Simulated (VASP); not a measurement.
**Sr16Ti16O47 (a cell with a defect): single point with PBE**

Sr16Ti16O47 (a cell with a defect):

```
Sr Ti O
1.0
     0.00000    7.87309    7.87309
     7.87309    0.00000    7.87309
     7.87309    7.87309    0.00000
Sr Ti O
16 16 47
Direct
  0.00105 0.00302 0.99734
  0.25377 0.25108 0.23975
  0.00165 0.99972 0.48923
  0.25562 0.24947 0.75554
  0.00668 0.50001 0.99199
  0.25097 0.76132 0.23656
  0.99581 0.51008 0.49010
  0.25718 0.74735 0.74030
  0.50218 0.00490 0.99174
  0.75688 0.25071 0.23835
  0.51189 0.99230 0.49003
  0.74424 0.25682 0.74273
  0.50462 0.50503 0.98584
  0.75387 0.75553 0.23896
  0.50666 0.50405 0.49212
  0.75161 0.75300 0.73845
  0.12840 0.12950 0.11450
  0.38376 0.38993 0.35930
  0.10858 0.11569 0.63336
  0.37927 0.37964 0.86388
  0.12872 0.63097 0.11142
  0.38257 0.87801 0.36044
  0.13037 0.62529 0.61231
  0.38044 0.88197 0.86034
  0.63003 0.12861 0.11166
  0.87925 0.38177 0.35991
  0.62803 0.12873 0.61238
  0.88237 0.38048 0.85993
  0.63069 0.62976 0.10998
  0.88011 0.87895 0.36148
  0.62952 0.62797 0.61183
  0.87377 0.86982 0.86770
  0.99718 0.26005 0.00984
  0.24747 0.98362 0.26051
  0.98482 0.00995 0.26024
  0.26008 0.23448 0.00909
  0.01026 0.24630 0.26101
  0.23257 0.99816 0.00916
  0.01321 0.26787 0.50144
  0.25596 0.00355 0.74256
  0.97967 0.01927 0.75758
  0.48552 0.25488 0.51539
  0.02550 0.25605 0.74554
  0.24038 0.00664 0.50686
  0.00169 0.76560 0.00357
  0.24071 0.47383 0.27322
  0.97903 0.51675 0.25310
  0.26249 0.73514 0.00770
  0.01167 0.74915 0.25669
  0.23530 0.49778 0.01006
  0.99836 0.75587 0.50909
  0.24717 0.48617 0.76023
  0.97936 0.51578 0.76599
  0.26245 0.72885 0.50525
  0.01529 0.75372 0.75300
  0.22889 0.48009 0.51996
  0.49773 0.26159 0.00956
  0.74983 0.98604 0.25620
  0.48856 0.00663 0.25720
  0.76199 0.23444 0.00730
  0.49801 0.24220 0.27366
  0.73416 0.99859 0.00719
  0.74996 0.98269 0.75803
  0.48836 0.00781 0.76422
  0.75814 0.23424 0.51100
  0.50929 0.24837 0.75957
  0.73425 0.99777 0.50879
  0.50064 0.76244 0.00723
  0.74598 0.48198 0.25949
  0.48111 0.51711 0.25591
  0.76881 0.73111 0.00560
  0.51473 0.74793 0.25585
  0.73126 0.49736 0.01032
  0.49561 0.75626 0.51041
  0.75017 0.48452 0.75683
  0.48593 0.50982 0.75960
  0.75654 0.73809 0.50603
  0.50907 0.75017 0.75723
  0.73566 0.49526 0.50970
```

```json
{
 "Program": "VASP 6.6.1",
 "Task": "single point",
 "Functional": "PBE",
 "Potentials or basis": "VASP PAW PBE potentials, release 64 (Sr_sv, Ti_sv, O)",
 "Cutoff": "520 eV",
 "k mesh": "1 × 1 × 1",
 "Occupations": "fermi-dirac, width 0.01 eV",
 "Spin": "no spin polarisation",
 "Dipole correction": "no",
 "Charge": "2",
 "Further INCAR settings": "LREAL = Auto; ALGO = Normal; EDIFF = 1e-06; NBANDS = 362; NELECT = 632.0"
}
```

The largest force is 0.091 eV/Å.

Forces in eV/Å, atoms in the order of the input:
```
Sr  -0.002  0.001  0.000
Sr   0.012  0.014 -0.009
Sr   0.019  0.017  0.001
Sr  -0.002  0.001 -0.005
Sr   0.011  0.009 -0.008
Sr   0.004  0.017 -0.017
Sr   0.006  0.005 -0.008
Sr   0.022  0.004  0.000
Sr   0.010  0.012 -0.007
Sr   0.019  0.006 -0.019
Sr   0.021 -0.001 -0.009
Sr  -0.001  0.017  0.002
Sr   0.017  0.012 -0.016
Sr   0.012  0.009 -0.008
Sr   0.001  0.003 -0.021
Sr   0.012  0.007 -0.006
Ti   0.044  0.048 -0.036
Ti   0.036  0.040 -0.069
Ti   0.034  0.035  0.067
Ti   0.044  0.036 -0.030
Ti   0.034  0.054 -0.036
Ti   0.057  0.044 -0.043
Ti   0.030  0.049 -0.046
Ti   0.039  0.028 -0.053
Ti   0.048  0.046 -0.041
Ti   0.043  0.069 -0.042
Ti   0.048  0.027 -0.031
Ti   0.027  0.041 -0.045
Ti   0.057  0.047 -0.029
Ti   0.054  0.034 -0.040
Ti   0.043  0.042 -0.035
Ti   0.066  0.045  0.018
O   -0.006 -0.052  0.001
O    0.002 -0.047  0.005
O   -0.006 -0.002  0.047
O    0.000 -0.001  0.043
O   -0.053 -0.003 -0.003
O   -0.043 -0.001  0.006
O   -0.007 -0.054  0.001
O   -0.004 -0.031 -0.005
O   -0.002  0.000 -0.076
O   -0.002 -0.035  0.003
O   -0.030 -0.007  0.000
O   -0.056  0.000  0.007
O   -0.002 -0.054 -0.002
O   -0.001 -0.046  0.003
O   -0.006  0.007  0.048
O   -0.001 -0.004  0.045
O   -0.051 -0.005  0.004
O   -0.053  0.002  0.002
O   -0.001 -0.050  0.002
O    0.002 -0.048  0.004
O    0.000  0.001  0.047
O    0.003 -0.006  0.051
O   -0.061  0.001  0.002
O   -0.030  0.001  0.000
O   -0.004 -0.047  0.000
O   -0.002 -0.049  0.006
O   -0.001 -0.002  0.051
O    0.001 -0.004  0.044
O   -0.055 -0.002 -0.002
O   -0.055  0.000  0.005
O    0.002 -0.054  0.004
O   -0.008  0.002  0.048
O   -0.002 -0.002  0.050
O   -0.049 -0.005 -0.003
O   -0.054  0.001  0.003
O   -0.004 -0.048  0.000
O   -0.001 -0.063  0.000
O    0.001 -0.002  0.090
O    0.001 -0.004 -0.001
O   -0.055 -0.005 -0.002
O   -0.056  0.001  0.002
O   -0.007 -0.050  0.000
O   -0.001 -0.044  0.002
O   -0.009 -0.001  0.037
O    0.003 -0.004  0.045
O   -0.053 -0.002 -0.001
O   -0.051  0.000  0.004
```

Levels at points of the mesh, in eV from the Fermi level:
| k point | band 313 | band 314 | band 315 | band 316 | band 317 | band 318 | band 319 | band 320 |
| --- | --- | --- | --- | --- | --- | --- | --- | --- |
| (0.00, 0.00, 0.00) | -0.36 | -0.34 | -0.31 | -0.30 | 2.16 | 2.19 | 2.23 | 2.35 |

Wall time 13 min on 1 thread of Intel(R) Xeon(R) Platinum 8488C (Sapphire Rapids) (shared host), peak memory 1.2 GiB.

Caveat: the k points lie up to 0.69 Å⁻¹ apart; the cell carries a net charge on a neutralising background, which shifts energy and pressure; the cell is charged against a uniform background, so pressure and absolute levels hang on convention.
